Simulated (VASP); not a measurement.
A run of VASP 6.6.1 is set up as follows.

POSCAR

```
NaAt
1.0
    0.0000000000      3.3287123399      3.3287123399
    3.3287123399      0.0000000000      3.3287123399
    3.3287123399      3.3287123399      0.0000000000
Na At
1 1
Direct
    0.5000000000      0.5000000000      0.5000000000
    0.0000000000      0.0000000000      0.0000000000
```

INCAR.step1

```
SYSTEM = NaAt
PREC = Accurate
ENCUT = 520
ISMEAR = -5
SIGMA = 0.05
LREAL = .FALSE.
LASPH = .TRUE.
NELM = 60
NBANDS = 14
GGA = PE
ALGO = Normal
EDIFF = 1E-4
LWAVE = .TRUE.
LCHARG = .FALSE.
```

The input INCAR.step2:

```
SYSTEM = NaAt
PREC = Accurate
ENCUT = 520
EDIFF = 1E-6
ISMEAR = 0
SIGMA = 0.05
LREAL = .FALSE.
LASPH = .TRUE.
NELM = 60
ALGO = Normal
ISIF = 2
LWAVE = .FALSE.
LCHARG = .FALSE.
METAGGA = R2SCAN
LMIXTAU = .TRUE.
LORBIT = 11
NBANDS = 14
ISTART = 1
```

KPOINTS

```
Automatic mesh
0
G
  6 6 6
  0 0 0
```

Potentials or basis: VASP PAW PBE potentials, release 64 (Na_pv, At).

Run with:

```bash
$ cat potpaw_PBE.64/Na_pv/POTCAR potpaw_PBE.64/At/POTCAR > POTCAR
$ cp INCAR.step1 INCAR
$ mpirun -np 1 vasp_std > vasp.out
$ cp INCAR.step2 INCAR
$ mpirun -np 1 vasp_std > vasp.out
```

Predict the pressure.

0.0 GPa.

Predict the band gap on the k mesh.

3.19 eV.

Caveat: the PAW data sets were made with another functional, which shifts forces and pressure a little; spin-orbit coupling is left out, which moves the levels of the heavy elements.

The r2SCAN single point behind this (2 atoms in its input) took 39 s on one MPI rank of Intel Xeon 6975P-C (Granite Rapids). The host was shared with other jobs, which can slow a run.
